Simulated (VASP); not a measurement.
# Mg4Se (R-3m) in VASP: single point with PBE

Aim: the single point of Mg4Se with PBE.

Program: VASP 6.6.1. These are calculated values, not measurements. Logs are shortened: lines on timing, memory, paths and dates and some standing lists are left out, and cuts for length are marked.

## (1) The cell of the first run

Symmetry: R-3m, No. 166, trigonal system. The conventional cell has a = 3.621 Å, b = 3.621 Å, c = 31.876 Å, α = 90.00°, β = 90.00°, γ = 120.00°. Within 3.7 Å of Mg (site symmetry 3m) lie 3 Se at 2.67 Å and 9 Mg at 3.22 to 3.62 Å. Within 4.2 Å of Mg (site symmetry 3m) lie 12 Mg at 3.19 to 3.62 Å. Se (site symmetry -3m) has 6 Mg at 2.67 Å and 6 Se at 3.62 Å within 3.7 Å.

The cell was generated, and may not be a known phase.

## (2) Single point, PBE

INCAR

```
SYSTEM = Mg4Se
PREC = Accurate
ENCUT = 600
EDIFF = 1E-6
ISMEAR = 0
SIGMA = 0.2
LREAL = .False.
LASPH = .True.
NELM = 120
ALGO = Normal
ISIF = 2
LWAVE = .False.
LCHARG = .True.
GGA = PE
LELF = .True.
LVHAR = .True.
NBANDS = 15
GGA_COMPAT = .False.
```

KPOINTS

```
regular mesh
0
Gamma
  6 6 6
  0 0 0
```

POSCAR

```
Mg4Se
1.0
    1.8102822414      1.0451669394     10.6254422722
   -1.8102822414      1.0451669394     10.6254422722
    0.0000000000     -2.0903338788     10.6254422722
Mg Se
4 1
Direct
    0.3854509712      0.3854509712      0.3854509712
    0.7954423479      0.7954423479      0.7954423479
    0.2045576521      0.2045576521      0.2045576521
    0.6145490288      0.6145490288      0.6145490288
    0.0000000000      0.0000000000      0.0000000000
```

Potentials or basis: VASP PAW PBE potentials, release 64 (Mg, Se).

Run with:

```
$ cat potpaw_PBE.64/Mg/POTCAR potpaw_PBE.64/Se/POTCAR > POTCAR
$ mpirun -np 1 vasp_std > vasp.out
```

OUTCAR:

```text
SYSTEM = Mg4Se
   PREC = Accurate
   ENCUT = 600
   EDIFF = 1E-6
   ISMEAR = 0
   LREAL = .False.
   LASPH = .True.
   NELM = 120
   ISIF = 2
   GGA = PE

 ion  position               nearest neighbor table
   1  0.385  0.385  0.385-   5 2.67   5 2.67   5 2.67   2 3.22   2 3.22   2 3.22
   2  0.795  0.795  0.795-   3 3.19   3 3.19   3 3.19   1 3.22   1 3.22   1 3.22
   3  0.205  0.205  0.205-   2 3.19   2 3.19   2 3.19   4 3.22   4 3.22   4 3.22
   4  0.615  0.615  0.615-   5 2.67   5 2.67   5 2.67   3 3.22   3 3.22   3 3.22
   5  0.000  0.000  0.000-   4 2.67   4 2.67   1 2.67   1 2.67   4 2.67   1 2.67

  LATTYP: Found a trigonal (rhomboedric) cell.
 ALAT       =    10.8291051895
 COS(alpha) =     0.9441095723

  Lattice vectors:

 A1 = (   1.8102822414,   1.0451669394,  10.6254422722)
 A2 = (  -1.8102822414,   1.0451669394,  10.6254422722)
 A3 = (   0.0000000000,  -2.0903338788,  10.6254422722)

Analysis of symmetry for initial positions (statically):
=====================================================================
 Subroutine PRICEL returns:
 Original cell was already a primitive cell.

 Routine SETGRP: Setting up the symmetry group for a
 trigonal (rhombohedral) supercell.

 Subroutine GETGRP returns: Found 12 space group operations
 (whereof 12 operations were pure point group operations)
 out of a pool of 12 trial point group operations.

The static configuration has the point symmetry D_3d.

Analysis of symmetry for dynamics (positions and initial velocities):
=====================================================================
 Subroutine PRICEL returns:
 Original cell was already a primitive cell.

 Routine SETGRP: Setting up the symmetry group for a
 trigonal (rhombohedral) supercell.

 Subroutine GETGRP returns: Found 12 space group operations
 (whereof 12 operations were pure point group operations)
 out of a pool of 12 trial point group operations.

The dynamic configuration has the point symmetry D_3d.

 Subroutine INISYM returns: Found 12 space group operations
 (whereof 12 operations are pure point group operations),
 and found     1 'primitive' translations

----------------------------------------------------------------------------------------

                                     Primitive cell

  volume of cell :     120.6230

  direct lattice vectors                    reciprocal lattice vectors
     1.810282241  1.045166939 10.625442272     0.276200025  0.159464159  0.031371243
    -1.810282241  1.045166939 10.625442272    -0.276200025  0.159464159  0.031371243
     0.000000000 -2.090333879 10.625442272     0.000000000 -0.318928317  0.031371243

  length of vectors
    10.829105189 10.829105189 10.829105189     0.320467512  0.320467512  0.320467512

  position of ions in fractional coordinates (direct lattice)
     0.385450971  0.385450971  0.385450971
     0.795442348  0.795442348  0.795442348
     0.204557652  0.204557652  0.204557652
     0.614549029  0.614549029  0.614549029
     0.000000000  0.000000000  0.000000000

  ion indices of the primitive-cell ions
   primitive index   ion index
                 1           1
                 2           2
                 3           3
                 4           4
                 5           5

----------------------------------------------------------------------------------------

 KPOINTS: regular mesh

Automatic generation of k-mesh.
 Grid dimensions read from file:
 generate k-points for:    6    6    6

 Generating k-lattice:

  Cartesian coordinates                     Fractional coordinates (reciprocal lattice)
     0.046033337  0.026577360  0.005228541     0.166666667  0.000000000  0.000000000
    -0.046033337  0.026577360  0.005228541     0.000000000  0.166666667  0.000000000
     0.000000000 -0.053154720  0.005228541     0.000000000  0.000000000  0.166666667

  Length of vectors
     0.053411252  0.053411252  0.053411252

  Shift w.r.t. Gamma in fractional coordinates (k-lattice)
     0.000000000  0.000000000  0.000000000

 Subroutine IBZKPT returns following result:
 ===========================================

 Found     32 irreducible k-points:

 Following reciprocal coordinates:
            Coordinates               Weight
  0.000000  0.000000  0.000000      1.000000
  0.166667  0.000000  0.000000      6.000000
  0.333333  0.000000 -0.000000      6.000000
  0.500000  0.000000 -0.000000      3.000000
  0.166667  0.166667 -0.000000      6.000000
  0.333333  0.166667 -0.000000     12.000000
[... 16 lines left out ...]
  0.500000  0.500000  0.166667      6.000000
 -0.333333  0.500000  0.166667     12.000000
 [... further k-points ...]
   k-points           NKPTS =     32   k-points in BZ     NKDIM =     32   number of bands    NBANDS=     15
   number of dos      NEDOS =    301   number of ions     NIONS =      5
   total plane-waves  NPLWV = 729000
   dimension x,y,z NGX =    90 NGY =   90 NGZ =   90
   dimension x,y,z NGXF=   180 NGYF=  180 NGZF=  180
   ions per type =               4   1
   NGX,Y,Z   is equivalent  to a cutoff of  13.82, 13.82, 13.82 a.u.
   NGXF,Y,Z  is equivalent  to a cutoff of  27.63, 27.63, 27.63 a.u.
 SYSTEM =  Mg4Se
   PREC   = accura    normal or accurate (medium, high low for compatibility)
   ISTART =      0    job   : 0-new  1-cont  2-samecut
   ICHARG =      2    charge: 1-file 2-atom 10-const
   ISPIN  =      1    spin polarized calculation?
   LNONCOLLINEAR =      F non collinear calculations
   LSORBIT =      F    spin-orbit coupling
   LASPH  =      T    aspherical Exc in radial PAW
   ENCUT  =  600.0 eV  44.10 Ry    6.64 a.u.  21.63 21.63 21.63*2*pi/ulx,y,z
   NELM   =    120;   NELMIN=  2; NELMDL= -5     # of ELM steps
   EDIFF  = 0.1E-05   stopping-criterion for ELM
   LREAL  =      F    real-space projection
   EDIFFG = 0.1E-04   stopping-criterion for IOM
   NSW    =      0    number of steps for IOM
   IBRION =     -1    ionic relax: 0-MD 1-quasi-New 2-CG
   NFREE  =      0    steps in history (QN), initial steepest desc. (CG)
   ISIF   =      2    stress and relaxation
   ISYM   =      2    0-nonsym 1-usesym 2-fastsym
   POTIM  = 0.5000    time-step for ionic-motion
   TEBEG  =    0.0;   TEEND  =   0.0 temperature during run
   PSTRESS=    0.0 pullay stress
   NELECT =      14.0000    total number of electrons
   NUPDOWN=      -1.0000    fix difference up-down
   EMIN   =  10.00;   EMAX   =-10.00  energy-range for DOS
   EFERMI =   0.00;   METHOD = LEGACY
   ISMEAR =     0;   SIGMA  =   0.20  broadening in eV -4-tet -1-fermi 0-gaus
   EFERMI_NEDOS =   21; number of points for ismear=-14 and -15
   IALGO  =     38    algorithm
   IMIX   =      4    mixing-type and parameters
     AMIX     =   0.40;   BMIX     =  1.00
     AMIX_MAG =   1.60;   BMIX_MAG =  1.00
  volume/ion in A,a.u.               =      24.12       162.80
  Fermi-wavevector in a.u.,A,eV,Ry     =   0.798560  1.509059  8.676404  0.637698
  Thomas-Fermi vector in A             =   1.905494
   LORBIT       =      0    0 simple, 1 ext, 2 COOP (PROOUT), +10 PAW based schemes
   GGA     = PE    functional components
   LHFCALC =     F    Hartree Fock is set to
   AEXX    =    0.0000 exact exchange contribution
   IVDW    =     0    specifies the selected vdW correction
   LEPSILON=     F    determine dielectric tensor
   LRPA    =     F    only Hartree local field effects (RPA)
 non-spin polarized calculation
 Gauss-broadening in eV      SIGMA  =   0.20
  energy-cutoff  :      600.00
  volume of cell :      120.62
 maximum number of plane-waves:      4050
 NGX is ok and might be reduce to    90

 number of electron      14.0000000 magnetization

 Free energy of the ion-electron system (eV)
  ---------------------------------------------------
  ext. energy  EPLUGINS =         0.00000000
  ---------------------------------------------------
  free energy    TOTEN  =       -11.04446326 eV

  energy without entropy =      -10.99619804  energy(sigma->0) =      -11.02033065

 E-fermi :   2.6004     XC(G=0):  -8.5074

 val. band max:        2.5934157921   @ k =  -0.3333   0.3333   0.3333
 cond. band min:       2.6448951532   @ k =  -0.3333   0.5000   0.3333
 fundamental gap:      0.0514793611
 Fermi energy:         2.6004219890

 k-point     1 :       0.0000    0.0000    0.0000
  band No.  band energies     occupation
      1     -11.4119      2.00000
      2      -3.4942      2.00000
      3      -2.8947      2.00000
      4      -0.2495      2.00000
      5       0.3552      2.00000
      6       1.7076      2.00000
      7       1.7076      2.00000
      8       5.6015      0.00000
      9       5.8785      0.00000
     10       7.6001      0.00000
     11       9.2436      0.00000
     12       9.2436      0.00000
     13      10.6024      0.00000
     14      10.6024      0.00000
     15      10.8914      0.00000

 k-point     2 :       0.1667    0.0000    0.0000
  band No.  band energies     occupation
      1     -11.1831      2.00000
      2      -3.1383      2.00000
      3      -2.4712      2.00000
      4      -0.2055      2.00000
      5       0.0956      2.00000
      6       1.0680      2.00000
      7       1.3471      2.00000
      8       5.5287      0.00000
      9       6.5447      0.00000
     10       7.3501      0.00000
     11       7.7444      0.00000
     12       8.2460      0.00000
     13       8.8849      0.00000
     14       8.9574      0.00000
     15       9.5925      0.00000

 k-point     3 :       0.3333    0.0000   -0.0000
  band No.  band energies     occupation
      1     -10.6432      2.00000
      2      -2.3172      2.00000
      3      -2.1486      2.00000
      4      -1.0883      2.00000
      5       0.7649      2.00000
      6       0.8230      2.00000
      7       2.1547      1.99838
      8       3.5320      0.00000
      9       4.4953      0.00000
     10       5.5620      0.00000
     11       6.1667      0.00000
     12       6.9454      0.00000
     13       7.7612      0.00000
     14       8.3014      0.00000
     15       8.9768      0.00000

 k-point     4 :       0.5000    0.0000   -0.0000
  band No.  band energies     occupation
      1     -10.3113      2.00000
      2      -3.1849      2.00000
      3      -1.3225      2.00000
      4       0.5194      2.00000
      5       0.7356      2.00000
      6       0.9829      2.00000
      7       1.5029      2.00000
      8       2.7165      0.41189
      9       3.4469      0.00000
     10       4.7446      0.00000
     11       5.2743      0.00000
     12       6.2059      0.00000
     13       7.3861      0.00000
     14       7.4903      0.00000
     15       8.7988      0.00000
[... 307 lines left out ...]
 k-point    22 :      -0.1667    0.3333    0.1667
  band No.  band energies     occupation
      1     -10.3226      2.00000
      2      -2.7400      2.00000
      3      -1.4196      2.00000
      4      -0.5771      2.00000
      5       0.1097      2.00000
      6       1.4447      2.00000
      7       2.4595      1.68110
      8       3.3361      0.00000
      9       3.7430      0.00000
     10       4.5595      0.00000
     11       4.7266      0.00000
     12       5.7510      0.00000
     13       7.1131      0.00000
     14       7.4882      0.00000
     15       7.8999      0.00000

 k-point    23 :       0.5000    0.5000    0.1667
  band No.  band energies     occupation
      1     -10.6432      2.00000
      2      -2.2949      2.00000
      3      -2.2372      2.00000
      4      -0.7774      2.00000
      5       0.2460      2.00000
      6       0.7648      2.00000
      7       2.5827      1.09996
      8       3.7542      0.00000
      9       4.4102      0.00000
     10       5.6272      0.00000
     11       5.9231      0.00000
     12       6.7380      0.00000
     13       7.6517      0.00000
     14       8.0279      0.00000
     15       8.2732      0.00000

 k-point    24 :      -0.3333    0.5000    0.1667
  band No.  band energies     occupation
      1     -10.3226      2.00000
      2      -2.7383      2.00000
      3      -1.4516      2.00000
      4      -0.5737      2.00000
      5       0.2616      2.00000
      6       1.3616      2.00000
      7       2.3062      1.96253
      8       2.9006      0.03377
      9       4.0730      0.00000
     10       4.8943      0.00000
     11       5.1409      0.00000
     12       6.0113      0.00000
     13       6.5830      0.00000
     14       7.2544      0.00000
     15       7.5421      0.00000

 [... further k-points ...]

------------------------ aborting loop because EDIFF is reached ----------------------------------------

  FORCE on cell =-STRESS in cart. coord.  units (eV):
  Direction    XX          YY          ZZ          XY          YZ          ZX
  --------------------------------------------------------------------------------------
  -------------------------------------------------------------------------------------
  Total        0.4892987      0.4892987      0.1986442      0.0000000      0.0000000     -0.0000000
  in kB        6.4991185      6.4991185      2.6384955      0.0000000      0.0000000     -0.0000000
  external PRESSURE =       5.2122442 kB  Pullay stress =       0.0000000 kB

 VOLUME and BASIS-vectors are now :
 -----------------------------------------------------------------------------
  energy-cutoff  :      600.00
  volume of cell :      120.62
      direct lattice vectors                 reciprocal lattice vectors
     1.810282241  1.045166939 10.625442272     0.276200025  0.159464159  0.031371243
    -1.810282241  1.045166939 10.625442272    -0.276200025  0.159464159  0.031371243
     0.000000000 -2.090333879 10.625442272     0.000000000 -0.318928317  0.031371243

 POSITION                                       TOTAL-FORCE (eV/Angst)
 -----------------------------------------------------------------------------------
      0.00000      0.00000     12.28676         0.000000     -0.000000     -0.015806
      0.00000      0.00000     25.35578         0.000000      0.000000      0.044185
      0.00000      0.00000      6.52055         0.000000     -0.000000     -0.044185
      0.00000      0.00000     19.58957         0.000000     -0.000000      0.015806
      0.00000      0.00000      0.00000         0.000000      0.000000     -0.000000
 -----------------------------------------------------------------------------------
    total drift:                               -0.000000     -0.000000      0.000000

  FREE ENERGIE OF THE ION-ELECTRON SYSTEM (eV)
  ---------------------------------------------------
  free  energy   TOTEN  =       -11.0444632574 eV

  energy  without entropy=      -10.9961980362  energy(sigma->0) =      -11.02033065
```

Run time: 9.6 min. Hardware: 1 thread of Intel Xeon (Emerald Rapids), shared host; peak memory 1.2 GiB.

What came out:

* Free energy: -11.0445 eV
* Pressure: 0.5 GPa
* Largest force: 0.044 eV/Å
* Band gap on the k mesh: zero (bands 7 and 8 overlap by 0.54 eV)

Forces on the atoms (eV/Å):
```
Mg   0.000  0.000 -0.016
Mg   0.000  0.000  0.044
Mg   0.000  0.000 -0.044
Mg   0.000  0.000  0.016
Se   0.000  0.000  0.000
```

Stress tensor (GPa, compression positive):
```
0.65 0.00 0.00
0.00 0.65 0.00
0.00 0.00 0.26
```

Levels at points of the mesh, in eV from the Fermi level:
```tsv
k point	band 5	band 6	band 7	band 8	band 9	band 10
(0.00, 0.00, 0.00)	-2.25	-0.89	-0.89	3.00	3.28	5.00
(0.50, 0.00, 0.00)	-1.86	-1.62	-1.10	0.12	0.85	2.14
(0.50, 0.50, 0.00)	-1.91	-1.57	-0.78	-0.37	0.82	2.09
(0.50, 0.50, 0.50)	-0.89	-0.89	-0.62	0.93	4.18	6.25
```

Caveat: semilocal functionals underestimate gaps, and a narrow one can read as zero.

The gap in the log of VASP goes by the Fermi energy; the results here count the filled bands.